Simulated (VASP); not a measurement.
Input of a VASP 6.6.1 run:

File INCAR:

```
ALGO = Normal
EDIFF = 1E-7
EDIFFG = -0.04
ENCUT = 600
GGA = PE
IBRION = 2
ISIF = 3
ISMEAR = 0
LASPH = T
LCHARG = F
LREAL = F
LWAVE = F
NELM = 100
NSW = 90
PREC = Accurate
SIGMA = 0.1
```

KPOINTS

```
k-points
0
Gamma
  6 6 4
```

File POSCAR:

```
Li3GaAs2
1.0
    5.3280117300      0.0000000000      0.0000000000
   -2.6640058600      4.6141935100      0.0000000000
    0.0000000000      0.0000000000      4.5380552000
Li Ga As
3 1 2
Direct
    0.0000000000      0.5000000000      0.0000000000
    0.5000000000      0.0000000000      0.0000000000
    0.5000000000      0.5000000000      0.0000000000
    0.0000000000      0.0000000000      0.5000000000
    0.3333333300      0.6666666700      0.6836842300
    0.6666666700      0.3333333300      0.3163157700
```

Potentials or basis: VASP PAW PBE potentials, release 64 (Li_sv, Ga_d, As).

The run is started by

```sh
$ cat potpaw_PBE.64/Li_sv/POTCAR potpaw_PBE.64/Ga_d/POTCAR potpaw_PBE.64/As/POTCAR > POTCAR
$ mpirun -np 1 vasp_std > vasp.out
```

Problem. What does it give for the space group after relaxing (to 0.1 Å)?

Solution. P6/mmm (No. 191).

Problem. What does it give for the relaxed volume?

Solution. 17.30 Å³/atom.

Problem. What does it give for the band gap on the k mesh?

Solution. Zero (bands 16 and 17 overlap by 1.80 eV).

Problem. Predict the relaxed cell.

Solution. a = 5.318 Å, b = 5.318 Å, c = 4.239 Å, α = 90.00°, β = 90.00°, γ = 120.00°.

Forces in eV/Å, atoms in the order of the input:
```
Li   0.000  0.000  0.000
Li   0.000  0.000  0.000
Li   0.000  0.000  0.000
Ga   0.000  0.000  0.000
As   0.000  0.000 -0.013
As   0.000  0.000  0.013
```

Caveat: the cutoff is under 1.25 times the usual one of these potentials, so pressure, stress and relaxed cells hold a basis-set (Pulay) error.

The PBE cell relaxation behind this (6 atoms in its input) took 6.4 min (wall time) on one MPI rank of Intel Xeon 6975P-C (Granite Rapids). The host was shared with other jobs, which can slow a run.
